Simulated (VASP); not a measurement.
A run of VASP 6.6.1:

File INCAR:

```
SYSTEM = WSeS
PREC = Accurate
ENCUT = 400
EDIFF = 1E-6
ISMEAR = 0
SIGMA = 0.04
LREAL = .FALSE.
LASPH = .TRUE.
NELM = 120
ALGO = Normal
ISIF = 2
LWAVE = .FALSE.
LCHARG = .TRUE.
LDIPOL = .TRUE.
IDIPOL = 3
DIPOL = 0.5 0.5 0.618
GGA = PS
IVDW = 12
LELF = .TRUE.
LVHAR = .TRUE.
LVACPOTAV = .TRUE.
NBANDS = 20
GGA_COMPAT = .FALSE.
NELMDL = -8
```

File KPOINTS:

```
regular mesh
0
G
  12 12 1
  0 0 0
```

File POSCAR:

```
WSeS
1.0
    3.2742289623      0.0000000000      0.0000000000
   -1.6371144812      2.8355654592      0.0000000000
    0.0000000000      0.0000000000     24.5200000000
S W Se
1 1 1
Direct
    0.3333333333      0.6666666667      0.5548261326
    0.6666666667      0.3333333333      0.6160394873
    0.3333333333      0.6666666667      0.6844585967
```

Potentials or basis: VASP PAW PBE potentials, release 64 (S, W_sv, Se).

Launch:

```console
$ cat potpaw_PBE.64/S/POTCAR potpaw_PBE.64/W_sv/POTCAR potpaw_PBE.64/Se/POTCAR > POTCAR
$ mpirun -np 1 vasp_std > vasp.out
```

Hardware: 1 thread of Intel(R) Xeon(R) Platinum 8375C CPU @ 2.90GHz (Ice Lake) (shared host).

Estimate the wall time of this run.

Run time: 120 s on 1 thread of Intel(R) Xeon(R) Platinum 8375C CPU @ 2.90GHz (Ice Lake), with other jobs on the host, peak memory 0.31 GiB. Counts: scf iterations 26, k points 19.
